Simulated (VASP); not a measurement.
MgZrH4: single point with PBE

Crystal: MgZrH4.

```
Mg Zr H
1.0
     4.24481    0.00000    0.00000
     0.00000    4.24481    0.00000
     0.00000    0.00000    4.24481
Mg Zr H
1 1 4
Direct
  0.50000 0.50000 0.50000
  0.00000 0.00000 0.00000
  0.74251 0.74251 0.74251
  0.25749 0.25749 0.74251
  0.25749 0.74251 0.25749
  0.74251 0.25749 0.25749
```

The cell was generated, and may not be a known phase.

```json
{"Program": "VASP 6.6.1", "Task": "single point", "Functional": "PBE", "Potentials or basis": "VASP PAW PBE potentials, release 64 (Mg, Zr_sv, H)", "Cutoff": "600 eV", "k mesh": "3 × 3 × 3", "Occupations": "gaussian, width 0.15 eV", "Spin": "no spin polarisation", "Dipole correction": "no", "Further INCAR settings": "ALGO = Normal; EDIFF = 1e-06; NBANDS = 18"}
```

- Pressure: -0.2 GPa
- Largest force: 0.042 eV/Å
- Band gap on the k mesh: zero (bands 9 and 10 overlap by 0.90 eV)

Forces in eV/Å, atoms in the order of the input:
```
Mg   0.000  0.000  0.000
Zr   0.000  0.000  0.000
H   -0.025 -0.025 -0.025
H    0.025  0.025 -0.025
H    0.025 -0.025  0.025
H   -0.025  0.025  0.025
```

Levels at points of the mesh, in eV from the Fermi level:
```tsv
k point	band 7	band 8	band 9	band 10	band 11	band 12
(0.00, 0.00, 0.00)	-3.68	-3.68	-0.78	-0.78	1.76	1.76
```

Run time: 10 s on 1 thread of AMD EPYC 7R13 Processor (Zen 3), on a shared host, peak memory 0.17 GiB.

Caveat: the k points lie up to 0.49 Å⁻¹ apart, too coarse for converged energies and pressures of a metal.
